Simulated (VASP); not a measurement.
# Eu2O3 in VASP: single point with PBE

Aim: the single point of Eu2O3 with PBE.

Program: VASP 6.6.1. These are calculated values, not measurements. Logs are shortened: lines on timing, memory, paths and dates and some standing lists are left out, and cuts for length are marked.

## (1) The cell of the first run

The cell holds a molecule in a box, 5 atoms: a = 11.310 Å, b = 9.150 Å, c = 13.650 Å, α = 90.00°, β = 90.00°, γ = 90.00°.

## (2) Single point, PBE, collinear spin, ferromagnetic start

Input file INCAR:

```
SYSTEM = Eu2O3
  ALGO = Normal
  EDIFF = 1E-7
  ENCUT = 520
  GGA = PE
  ISIF = 2
  ISMEAR = 0
  ISPIN = 2
  LASPH = .TRUE.
  LCHARG = .FALSE.
  LMAXMIX = 6
  LORBIT = 11
  LREAL = .FALSE.
  LWAVE = .FALSE.
  MAGMOM = 6 6 0 0 0
  NBANDS = 38
  NELM = 150
  PREC = Accurate
  SIGMA = 0.01
```

Input file KPOINTS:

```
k-points
0
G
  1 1 1
  0 0 0
```

Input file POSCAR:

```
Eu2O3
1.0
   11.3100000000      0.0000000000      0.0000000000
    0.0000000000      9.1500000000      0.0000000000
    0.0000000000      0.0000000000     13.6500000000
Eu O
2 3
Direct
    0.5624465100      0.5047136600      0.6517494500
    0.5624465100      0.5047136600      0.3484022000
    0.6018435000      0.5078043700      0.5000754600
    0.3978779800      0.4918032800      0.6704813200
    0.3978779800      0.4918032800      0.3296703300
```

Potentials or basis: VASP PAW PBE potentials, release 64 (Eu, O).

On the command line:

```
cat potpaw_PBE.64/Eu/POTCAR potpaw_PBE.64/O/POTCAR > POTCAR
mpirun -np 1 vasp_gam > vasp.out
```

OUTCAR:

```text
SYSTEM = Eu2O3
   EDIFF = 1E-7
   ENCUT = 520
   GGA = PE
   ISIF = 2
   ISMEAR = 0
   ISPIN = 2
   LASPH = .TRUE.
   LORBIT = 11
   LREAL = .FALSE.
   NELM = 150
   PREC = Accurate

 ion  position               nearest neighbor table
   1  0.562  0.505  0.652-   4 1.88   3 2.12
   2  0.562  0.505  0.348-   5 1.88   3 2.12
   3  0.602  0.508  0.500-   2 2.12   1 2.12
   4  0.398  0.492  0.670-   1 1.88
   5  0.398  0.492  0.330-   2 1.88

  LATTYP: Found a simple orthorhombic cell.
 ALAT       =     9.1500000000
 B/A-ratio  =     1.2360655738
 C/A-ratio  =     1.4918032787

  Lattice vectors:

 A1 = (   0.0000000000,  -9.1500000000,   0.0000000000)
 A2 = (  11.3100000000,   0.0000000000,   0.0000000000)
 A3 = (   0.0000000000,   0.0000000000,  13.6500000000)

Analysis of symmetry for initial positions (statically):
=====================================================================
 Subroutine PRICEL returns:
 Original cell was already a primitive cell.

 Routine SETGRP: Setting up the symmetry group for a
 simple orthorhombic supercell.

 Subroutine GETGRP returns: Found  2 space group operations
 (whereof  1 operations were pure point group operations)
 out of a pool of  8 trial point group operations.

The static configuration has the point symmetry C_1 .
 The point group associated with its full space group is C_1h.

Analysis of symmetry for dynamics (positions and initial velocities):
=====================================================================
 Subroutine PRICEL returns:
 Original cell was already a primitive cell.

 Routine SETGRP: Setting up the symmetry group for a
 simple orthorhombic supercell.

 Subroutine GETGRP returns: Found  2 space group operations
 (whereof  1 operations were pure point group operations)
 out of a pool of  8 trial point group operations.

The dynamic configuration has the point symmetry C_1 .
 The point group associated with its full space group is C_1h.

Analysis of structural, dynamic, and magnetic symmetry:
=====================================================================
 Subroutine PRICEL returns:
 Original cell was already a primitive cell.

 Routine SETGRP: Setting up the symmetry group for a
 simple orthorhombic supercell.

 Subroutine GETGRP returns: Found  2 space group operations
 (whereof  1 operations were pure point group operations)
 out of a pool of  8 trial point group operations.

The overall configuration has the point symmetry C_1 .
 The point group associated with its full space group is C_1h.

 Subroutine INISYM returns: Found  2 space group operations
 (whereof  1 operations are pure point group operations),
 and found     1 'primitive' translations

----------------------------------------------------------------------------------------

                                     Primitive cell

  volume of cell :    1412.5907

  direct lattice vectors                    reciprocal lattice vectors
    11.310000000  0.000000000  0.000000000     0.088417330  0.000000000  0.000000000
     0.000000000  9.150000000  0.000000000     0.000000000  0.109289617  0.000000000
     0.000000000  0.000000000 13.650000000     0.000000000  0.000000000  0.073260073

  length of vectors
    11.310000000  9.150000000 13.650000000     0.088417330  0.109289617  0.073260073

  position of ions in fractional coordinates (direct lattice)
     0.562446510  0.504713660  0.651749450
     0.562446510  0.504713660  0.348402200
     0.601843500  0.507804370  0.500075460
     0.397877980  0.491803280  0.670481320
     0.397877980  0.491803280  0.329670330

  ion indices of the primitive-cell ions
   primitive index   ion index
                 1           1
                 2           2
                 3           3
                 4           4
                 5           5

----------------------------------------------------------------------------------------

 KPOINTS: k-points

Automatic generation of k-mesh.
 Grid dimensions read from file:
 generate k-points for:    1    1    1

 Generating k-lattice:

  Cartesian coordinates                     Fractional coordinates (reciprocal lattice)
     0.088417330  0.000000000  0.000000000     1.000000000  0.000000000  0.000000000
     0.000000000  0.109289617  0.000000000     0.000000000  1.000000000  0.000000000
     0.000000000  0.000000000  0.073260073     0.000000000  0.000000000  1.000000000

  Length of vectors
     0.088417330  0.109289617  0.073260073

  Shift w.r.t. Gamma in fractional coordinates (k-lattice)
     0.000000000  0.000000000  0.000000000

 Subroutine IBZKPT returns following result:
 ===========================================

 Found      1 irreducible k-points:

 Following reciprocal coordinates:
            Coordinates               Weight
  0.000000  0.000000  0.000000      1.000000
   k-points           NKPTS =      1   k-points in BZ     NKDIM =      1   number of bands    NBANDS=     38
   number of dos      NEDOS =    301   number of ions     NIONS =      5
   total plane-waves  NPLWV = 635040
   dimension x,y,z NGX =    84 NGY =   70 NGZ =  108
   dimension x,y,z NGXF=   168 NGYF=  140 NGZF=  216
   ions per type =               2   3
   NGX,Y,Z   is equivalent  to a cutoff of  12.35, 12.72, 13.15 a.u.
   NGXF,Y,Z  is equivalent  to a cutoff of  24.69, 25.44, 26.31 a.u.
 SYSTEM =  Eu2O3
   PREC   = accura    normal or accurate (medium, high low for compatibility)
   ISTART =      0    job   : 0-new  1-cont  2-samecut
   ICHARG =      2    charge: 1-file 2-atom 10-const
   ISPIN  =      2    spin polarized calculation?
   LNONCOLLINEAR =      F non collinear calculations
   LSORBIT =      F    spin-orbit coupling
   LASPH  =      T    aspherical Exc in radial PAW
   ENCUT  =  520.0 eV  38.22 Ry    6.18 a.u.  21.03 17.01 25.38*2*pi/ulx,y,z
   NELM   =    150;   NELMIN=  2; NELMDL= -5     # of ELM steps
   EDIFF  = 0.1E-06   stopping-criterion for ELM
   LREAL  =      F    real-space projection
   EDIFFG = 0.1E-05   stopping-criterion for IOM
   NSW    =      0    number of steps for IOM
   IBRION =     -1    ionic relax: 0-MD 1-quasi-New 2-CG
   NFREE  =      0    steps in history (QN), initial steepest desc. (CG)
   ISIF   =      2    stress and relaxation
   ISYM   =      2    0-nonsym 1-usesym 2-fastsym
   POTIM  = 0.5000    time-step for ionic-motion
   TEBEG  =    0.0;   TEEND  =   0.0 temperature during run
   PSTRESS=    0.0 pullay stress
   NELECT =      52.0000    total number of electrons
   NUPDOWN=      -1.0000    fix difference up-down
   EMIN   =  10.00;   EMAX   =-10.00  energy-range for DOS
   EFERMI =   0.00;   METHOD = LEGACY
   ISMEAR =     0;   SIGMA  =   0.01  broadening in eV -4-tet -1-fermi 0-gaus
   EFERMI_NEDOS =   21; number of points for ismear=-14 and -15
   IALGO  =     38    algorithm
   IMIX   =      4    mixing-type and parameters
     AMIX     =   0.40;   BMIX     =  1.00
     AMIX_MAG =   1.60;   BMIX_MAG =  1.00
  volume/ion in A,a.u.               =     282.52      1906.53
  Fermi-wavevector in a.u.,A,eV,Ry     =   0.544591  1.029128  4.035208  0.296579
  Thomas-Fermi vector in A             =   1.573581
   LORBIT       =     11    0 simple, 1 ext, 2 COOP (PROOUT), +10 PAW based schemes
   GGA     = PE    functional components
   LHFCALC =     F    Hartree Fock is set to
   AEXX    =    0.0000 exact exchange contribution
   IVDW    =     0    specifies the selected vdW correction
   LEPSILON=     F    determine dielectric tensor
   LRPA    =     F    only Hartree local field effects (RPA)
 spin polarized calculation
 Gauss-broadening in eV      SIGMA  =   0.01
  energy-cutoff  :      520.00
  volume of cell :     1412.59
 maximum number of plane-waves:     18950
   NGX = 43   NGY = 35   NGZ = 51

 number of electron      52.0000001 magnetization      12.0000006

 Free energy of the ion-electron system (eV)
  ---------------------------------------------------
  ext. energy  EPLUGINS =         0.00000000
  ---------------------------------------------------
  free energy    TOTEN  =       -43.45938936 eV

  energy without entropy =      -43.45938936  energy(sigma->0) =      -43.45938936

 E-fermi :  -3.4408     XC(G=0):  -1.3758

 val. band max:       -3.5194337720   @ k =   0.0000   0.0000   0.0000
 cond. band min:      -3.3780837888   @ k =   0.0000   0.0000   0.0000
 fundamental gap:      0.1413499831
 Fermi energy:        -3.4408144775

 spin component 1

 k-point     1 :       0.0000    0.0000    0.0000
  band No.  band energies     occupation
      1     -44.4371      1.00000
      2     -44.4311      1.00000
      3     -24.5900      1.00000
      4     -24.5007      1.00000
      5     -23.7248      1.00000
      6     -23.1148      1.00000
[... 30 lines left out ...]
     37      -0.5340      0.00000
     38      -0.3593      0.00000
 Fermi energy:        -3.4408144775

 spin component 2

 k-point     1 :       0.0000    0.0000    0.0000
  band No.  band energies     occupation
      1     -41.6176      1.00000
      2     -41.6085      1.00000
      3     -23.4905      1.00000
      4     -23.3516      1.00000
      5     -22.3260      1.00000
      6     -21.0435      1.00000
[... 30 lines left out ...]
     37       0.7161      0.00000
     38       0.7171      0.00000

------------------------ aborting loop because EDIFF is reached ----------------------------------------

  FORCE on cell =-STRESS in cart. coord.  units (eV):
  Direction    XX          YY          ZZ          XY          YZ          ZX
  --------------------------------------------------------------------------------------
  -------------------------------------------------------------------------------------
  Total       -1.3723331      0.0672832     -0.2235287     -0.0363702      0.0000000      0.0000000
  in kB       -1.5565167      0.0763134     -0.2535290     -0.0412516      0.0000000      0.0000000
  external PRESSURE =      -0.5779107 kB  Pullay stress =       0.0000000 kB

 VOLUME and BASIS-vectors are now :
 -----------------------------------------------------------------------------
  energy-cutoff  :      520.00
  volume of cell :     1412.59
      direct lattice vectors                 reciprocal lattice vectors
    11.310000000  0.000000000  0.000000000     0.088417330  0.000000000  0.000000000
     0.000000000  9.150000000  0.000000000     0.000000000  0.109289617  0.000000000
     0.000000000  0.000000000 13.650000000     0.000000000  0.000000000  0.073260073

 POSITION                                       TOTAL-FORCE (eV/Angst)
 -----------------------------------------------------------------------------------
      6.36127      4.61813      8.89638        -0.236905     -0.008288     -0.178905
      6.36127      4.61813      4.75569        -0.236905     -0.008288      0.178905
      6.80685      4.64641      6.82603        -0.015285     -0.002532      0.000000
      4.50000      4.50000      9.15207         0.244547      0.009554      0.105523
      4.50000      4.50000      4.50000         0.244547      0.009554     -0.105523
 -----------------------------------------------------------------------------------
    total drift:                               -0.001320     -0.001339      0.004379

  FREE ENERGIE OF THE ION-ELECTRON SYSTEM (eV)
  ---------------------------------------------------
  free  energy   TOTEN  =       -43.4593893637 eV

  energy  without entropy=      -43.4593893637  energy(sigma->0) =      -43.45938936

 total charge

# of ion       s       p       d       f       tot
--------------------------------------------------
    1        2.033   5.687   0.841   6.476  15.037
    2        2.033   5.687   0.841   6.476  15.037
    3        1.573   3.414   0.000   0.000   4.987
    4        1.594   3.338   0.000   0.000   4.933
    5        1.594   3.338   0.000   0.000   4.933
--------------------------------------------------
tot          8.827  21.465   1.681  12.952  44.925

 magnetization (x)

# of ion       s       p       d       f       tot
--------------------------------------------------
    1       -0.020  -0.111   0.097   6.189   6.155
    2       -0.020  -0.111   0.097   6.189   6.155
    3       -0.005  -0.129   0.000   0.000  -0.134
    4       -0.005  -0.275   0.000   0.000  -0.280
    5       -0.005  -0.275   0.000   0.000  -0.280
--------------------------------------------------
tot         -0.055  -0.901   0.194  12.378  11.617
```

It took 33 min on 1 thread of Intel Xeon 8259CL, shared host; peak memory 1.6 GiB.

What came out:

| Item | Value |
| --- | --- |
| Free energy | -43.4594 eV |
| Largest force | 0.297 eV/Å |
| Gap between the frontier levels | 0.14 eV |
| Net moment | 12.00 μB per cell |
| Site moments | Eu +6.16; O -0.13, -0.28 (each value once) μB |
| Valence electrons inside the program's atomic spheres | Eu 15.04; O 4.99, 4.93 (each value once) |

Forces on the atoms (eV/Å):
```
Eu  -0.237 -0.008 -0.179
Eu  -0.237 -0.008  0.179
O   -0.015 -0.003  0.000
O    0.245  0.010  0.106
O    0.245  0.010 -0.106
```

Caveat: spin-orbit coupling is left out, which moves the levels of the heavy elements; semilocal functionals describe open f shells poorly, which spoils levels, moments and volumes. The state reached can hang on the start; a lower one may exist.
